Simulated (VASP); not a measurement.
# MoS2 in VASP: single point with PBEsol+D4

Aim: the single point of MoS2 with PBEsol+D4.

Everything below comes from runs of VASP 6.6.1. Logs are shortened: lines on timing, memory, paths and dates and some standing lists are left out, and cuts for length are marked.

## Step 1: The cell of the first run

The cell holds a sheet with vacuum, 3 atoms: a = 3.125 Å, b = 3.125 Å, c = 30.040 Å, α = 90.00°, β = 90.00°, γ = 120.00°.

## Step 2: Single point, PBEsol+D4

INCAR

```
PREC = Accurate
ENCUT = 400
EDIFF = 1E-6
ISMEAR = 0
SIGMA = 0.03
LREAL = False
LASPH = True
NELM = 120
ALGO = Normal
ISIF = 2
LWAVE = False
LCHARG = False
LDIPOL = True
IDIPOL = 3
DIPOL = 0.5 0.5 0.285
GGA = PS
IVDW = 13
NBANDS = 20
GGA_COMPAT = False
NELMDL = -8
```

KPOINTS

```
regular mesh
0
Gamma
  12 12 1
```

POSCAR

```
MoS2
1.0
    3.1251710353      0.0000000000      0.0000000000
   -1.5625855176      2.7064775077      0.0000000000
    0.0000000000      0.0000000000     30.0399999981
S Mo
2 1
Direct
    0.6666666667      0.3333333333      0.2329752645
    0.6666666667      0.3333333333      0.3369315265
    0.3333333333      0.6666666667      0.2849533955
```

Potentials or basis: VASP PAW PBE potentials, release 64 (S, Mo_sv).

Started as:

```console
cat potpaw_PBE.64/S/POTCAR potpaw_PBE.64/Mo_sv/POTCAR > POTCAR
mpirun -np 1 vasp_std > vasp.out
```

OUTCAR:

```text
PREC = Accurate
   ENCUT = 400
   EDIFF = 1E-6
   ISMEAR = 0
   LREAL = False
   LASPH = True
   NELM = 120
   ISIF = 2
   GGA = PS
   IVDW = 13
   NELMDL = -8

 ion  position               nearest neighbor table
   1  0.667  0.333  0.233-   3 2.39   3 2.39   3 2.39
   2  0.667  0.333  0.337-   3 2.39   3 2.39   3 2.39
   3  0.333  0.667  0.285-   1 2.39   2 2.39   1 2.39   2 2.39   1 2.39   2 2.39

  LATTYP: Found a hexagonal cell.
 ALAT       =     3.1251710353
 C/A-ratio  =     9.6122739072

  Lattice vectors:

 A1 = (   3.1251710353,   0.0000000000,   0.0000000000)
 A2 = (  -1.5625855176,   2.7064775077,   0.0000000000)
 A3 = (   0.0000000000,   0.0000000000,  30.0399999981)

Analysis of symmetry for initial positions (statically):
=====================================================================
 Subroutine PRICEL returns:
 Original cell was already a primitive cell.

 Routine SETGRP: Setting up the symmetry group for a
 hexagonal supercell.

 Subroutine GETGRP returns: Found 12 space group operations
 (whereof  6 operations were pure point group operations)
 out of a pool of 24 trial point group operations.

The static configuration has the point symmetry C_3v.
 The point group associated with its full space group is D_3h.

Analysis of symmetry for dynamics (positions and initial velocities):
=====================================================================
 Subroutine PRICEL returns:
 Original cell was already a primitive cell.

 Routine SETGRP: Setting up the symmetry group for a
 hexagonal supercell.

 Subroutine GETGRP returns: Found 12 space group operations
 (whereof  6 operations were pure point group operations)
 out of a pool of 24 trial point group operations.

The dynamic configuration has the point symmetry C_3v.
 The point group associated with its full space group is D_3h.

 Subroutine INISYM returns: Found 12 space group operations
 (whereof  6 operations are pure point group operations),
 and found     1 'primitive' translations

----------------------------------------------------------------------------------------

                                     Primitive cell

  volume of cell :     254.0845

  direct lattice vectors                    reciprocal lattice vectors
     3.125171035  0.000000000  0.000000000     0.319982487  0.184741975  0.000000000
    -1.562585518  2.706477508  0.000000000     0.000000000  0.369483950  0.000000000
     0.000000000  0.000000000 30.039999998     0.000000000  0.000000000  0.033288948

  length of vectors
     3.125171035  3.125171035 30.039999998     0.369483950  0.369483950  0.033288948

  position of ions in fractional coordinates (direct lattice)
     0.666666667  0.333333333  0.232975264
     0.666666667  0.333333333  0.336931527
     0.333333333  0.666666667  0.284953395

  ion indices of the primitive-cell ions
   primitive index   ion index
                 1           1
                 2           2
                 3           3

----------------------------------------------------------------------------------------

 KPOINTS: regular mesh

Automatic generation of k-mesh.
 Grid dimensions read from file:
 generate k-points for:   12   12    1

 Generating k-lattice:

  Cartesian coordinates                     Fractional coordinates (reciprocal lattice)
     0.026665207  0.015395165  0.000000000     0.083333333  0.000000000  0.000000000
     0.000000000  0.030790329  0.000000000     0.000000000  0.083333333  0.000000000
     0.000000000  0.000000000  0.033288948     0.000000000  0.000000000  1.000000000

  Length of vectors
     0.030790329  0.030790329  0.033288948

  Shift w.r.t. Gamma in fractional coordinates (k-lattice)
     0.000000000  0.000000000  0.000000000

 Subroutine IBZKPT returns following result:
 ===========================================

 Found     19 irreducible k-points:

 Following reciprocal coordinates:
            Coordinates               Weight
  0.000000  0.000000  0.000000      1.000000
  0.083333  0.000000  0.000000      6.000000
  0.166667  0.000000  0.000000      6.000000
  0.250000  0.000000  0.000000      6.000000
  0.333333  0.000000  0.000000      6.000000
  0.416667  0.000000  0.000000      6.000000
[... 11 lines left out ...]
  0.333333  0.250000  0.000000     12.000000
  0.333333  0.333333  0.000000      2.000000
   k-points           NKPTS =     19   k-points in BZ     NKDIM =     19   number of bands    NBANDS=     20
   number of dos      NEDOS =    301   number of ions     NIONS =      3
   total plane-waves  NPLWV =  78400
   dimension x,y,z NGX =    20 NGY =   20 NGZ =  196
   dimension x,y,z NGXF=    40 NGYF=   40 NGZF=  392
   ions per type =               2   1
   NGX,Y,Z   is equivalent  to a cutoff of  10.64, 10.64, 10.85 a.u.
   NGXF,Y,Z  is equivalent  to a cutoff of  21.28, 21.28, 21.69 a.u.
 SYSTEM =  unknown system
   PREC   = accura    normal or accurate (medium, high low for compatibility)
   ISTART =      0    job   : 0-new  1-cont  2-samecut
   ICHARG =      2    charge: 1-file 2-atom 10-const
   ISPIN  =      1    spin polarized calculation?
   LNONCOLLINEAR =      F non collinear calculations
   LSORBIT =      F    spin-orbit coupling
   LASPH  =      T    aspherical Exc in radial PAW
   ENCUT  =  400.0 eV  29.40 Ry    5.42 a.u.   5.10  5.10 48.99*2*pi/ulx,y,z
   NELM   =    120;   NELMIN=  2; NELMDL= -8     # of ELM steps
   EDIFF  = 0.1E-05   stopping-criterion for ELM
   LREAL  =      F    real-space projection
   EDIFFG = 0.1E-04   stopping-criterion for IOM
   NSW    =      0    number of steps for IOM
   IBRION =     -1    ionic relax: 0-MD 1-quasi-New 2-CG
   NFREE  =      0    steps in history (QN), initial steepest desc. (CG)
   ISIF   =      2    stress and relaxation
   ISYM   =      2    0-nonsym 1-usesym 2-fastsym
   POTIM  = 0.5000    time-step for ionic-motion
   TEBEG  =    0.0;   TEEND  =   0.0 temperature during run
   PSTRESS=    0.0 pullay stress
   NELECT =      26.0000    total number of electrons
   NUPDOWN=      -1.0000    fix difference up-down
   EMIN   =  10.00;   EMAX   =-10.00  energy-range for DOS
   EFERMI =   0.00;   METHOD = LEGACY
   ISMEAR =     0;   SIGMA  =   0.03  broadening in eV -4-tet -1-fermi 0-gaus
   EFERMI_NEDOS =   21; number of points for ismear=-14 and -15
   IALGO  =     38    algorithm
   IMIX   =      4    mixing-type and parameters
     AMIX     =   0.40;   BMIX     =  1.00
     AMIX_MAG =   1.60;   BMIX_MAG =  1.00
  volume/ion in A,a.u.               =      84.69       571.55
  Fermi-wavevector in a.u.,A,eV,Ry     =   0.765726  1.447012  7.977584  0.586336
  Thomas-Fermi vector in A             =   1.865909
   LORBIT       =      0    0 simple, 1 ext, 2 COOP (PROOUT), +10 PAW based schemes
   GGA     = PS    functional components
   LHFCALC =     F    Hartree Fock is set to
   AEXX    =    0.0000 exact exchange contribution
   IVDW    =    13    specifies the selected vdW correction
   LEPSILON=     F    determine dielectric tensor
   LRPA    =     F    only Hartree local field effects (RPA)
 non-spin polarized calculation
 Gauss-broadening in eV      SIGMA  =   0.03
  energy-cutoff  :      400.00
  volume of cell :      254.08
 maximum number of plane-waves:      4651
   NGX = 11   NGY = 11   NGZ = 97

 dipolmoment           0.000000      0.000000     -0.000006 electrons x Angstroem

 number of electron      26.0000004 magnetization

 dipolmoment           0.000000      0.000000      0.000004 electrons x Angstroem

 Free energy of the ion-electron system (eV)
  ---------------------------------------------------
  ext. energy  EPLUGINS =         0.00000000
  ---------------------------------------------------
  free energy    TOTEN  =       -23.42034844 eV

  energy without entropy =      -23.42034844  energy(sigma->0) =      -23.42034844

 E-fermi :  -2.9198     XC(G=0):  -2.6143

 val. band max:       -3.2513914823   @ k =   0.3333   0.3333   0.0000
 cond. band min:      -1.3835521432   @ k =   0.3333   0.3333   0.0000
 fundamental gap:      1.8678393390
 Fermi energy:        -2.9198083032

 k-point     1 :       0.0000    0.0000    0.0000
  band No.  band energies     occupation
      1     -63.9343      2.00000
      2     -38.1618      2.00000
      3     -37.8768      2.00000
      4     -37.8768      2.00000
      5     -17.5289      2.00000
      6     -16.1675      2.00000
[... 12 lines left out ...]
     19       2.3675      0.00000
     20       2.7301      0.00000

 k-point     2 :       0.0833    0.0000    0.0000
  band No.  band energies     occupation
      1     -63.9311      2.00000
      2     -38.1555      2.00000
      3     -37.9081      2.00000
      4     -37.8838      2.00000
      5     -17.4167      2.00000
      6     -16.1213      2.00000
[... 12 lines left out ...]
     19       2.5089      0.00000
     20       2.8807      0.00000

 k-point     3 :       0.1667    0.0000    0.0000
  band No.  band energies     occupation
      1     -63.9222      2.00000
      2     -38.1385      2.00000
      3     -37.9933      2.00000
      4     -37.9031      2.00000
      5     -17.0973      2.00000
      6     -15.9898      2.00000
[... 12 lines left out ...]
     19       2.9227      0.00000
     20       3.3085      0.00000

 k-point     4 :       0.2500    0.0000    0.0000
  band No.  band energies     occupation
      1     -63.9101      2.00000
      2     -38.1151      2.00000
      3     -38.1081      2.00000
      4     -37.9294      2.00000
      5     -16.6223      2.00000
      6     -15.7957      2.00000
[... 314 lines left out ...]
 k-point    18 :       0.3333    0.2500    0.0000
  band No.  band energies     occupation
      1     -63.8813      2.00000
      2     -38.2536      2.00000
      3     -38.1143      2.00000
      4     -38.0597      2.00000
      5     -15.2291      2.00000
      6     -15.2001      2.00000
[... 12 lines left out ...]
     19       5.0638      0.00000
     20       6.1381      0.00000

 k-point    19 :       0.3333    0.3333    0.0000
  band No.  band energies     occupation
      1     -63.8797      2.00000
      2     -38.2193      2.00000
      3     -38.1677      2.00000
      4     -38.0566      2.00000
      5     -15.1526      2.00000
      6     -15.1391      2.00000
[... 12 lines left out ...]
     19       4.3748      0.00000
     20       6.4298      0.00000

------------------------ aborting loop because EDIFF is reached ----------------------------------------

 vacuum level on the upper side and lower side of the slab       (xc-potential included)        -0.007        -0.008

  DFT-D4 for vdW energy calculation

  Edisp (eV):   -0.51427

  FORCE on cell =-STRESS in cart. coord.  units (eV):
  Direction    XX          YY          ZZ          XY          YZ          ZX
  --------------------------------------------------------------------------------------
  -------------------------------------------------------------------------------------
  Total      -0.09173    -0.09173    -0.11123    -0.00000     0.00000    -0.00000
  in kB      -0.57841    -0.57841    -0.70136    -0.00000     0.00000    -0.00000
  external pressure =       -0.62 kB  Pullay stress =        0.00 kB

 VOLUME and BASIS-vectors are now :
 -----------------------------------------------------------------------------
  energy-cutoff  :      400.00
  volume of cell :      254.08
      direct lattice vectors                 reciprocal lattice vectors
     3.125171035  0.000000000  0.000000000     0.319982487  0.184741975  0.000000000
    -1.562585518  2.706477508  0.000000000     0.000000000  0.369483950  0.000000000
     0.000000000  0.000000000 30.039999998     0.000000000  0.000000000  0.033288948

 POSITION                                       TOTAL-FORCE (eV/Angst)
 -----------------------------------------------------------------------------------
      1.56259      0.90216      6.99858        -0.000000      0.000000      0.002065
      1.56259      0.90216     10.12142        -0.000000      0.000000     -0.002065
     -0.00000      1.80432      8.56000         0.000000     -0.000000      0.000000
 -----------------------------------------------------------------------------------
    total drift:                                0.000001     -0.000000      0.000059

  FREE ENERGIE OF THE ION-ELECTRON SYSTEM (eV)
  ---------------------------------------------------
  free  energy   TOTEN  =       -23.9346205880 eV

  energy  without entropy=      -23.9346205880  energy(sigma->0) =      -23.93462059

 vacuum level on the upper side and lower side of the slab         2.661         2.661
```

It took 92 s on 1 thread of Intel Xeon 8481C, shared host; peak memory 0.29 GiB.

Results:

```
Free energy                : -23.9346 eV
Band gap on the k mesh     : 1.87 eV
Dispersion energy per atom : -0.171 eV
```

Forces in eV/Å, atoms in the order of the input:
```
S    0.000  0.000  0.002
S    0.000  0.000 -0.002
Mo   0.000  0.000  0.000
```

Levels at points of the mesh, in eV from the valence-band top:
| k point | band 9 | band 10 | band 11 | band 12 | band 13 | band 14 | band 15 | band 16 | band 17 | band 18 |
| --- | --- | --- | --- | --- | --- | --- | --- | --- | --- | --- |
| (0.00, 0.00, 0.00) | -2.60 | -1.91 | -1.43 | -1.43 | -0.14 | 2.94 | 2.94 | 3.20 | 3.20 | 5.51 |
| (0.50, 0.00, 0.00) | -4.21 | -3.20 | -1.98 | -0.85 | -0.67 | 2.47 | 2.96 | 3.98 | 4.52 | 6.24 |

Caveat: the PAW data sets were made with another functional, which shifts forces and pressure a little.
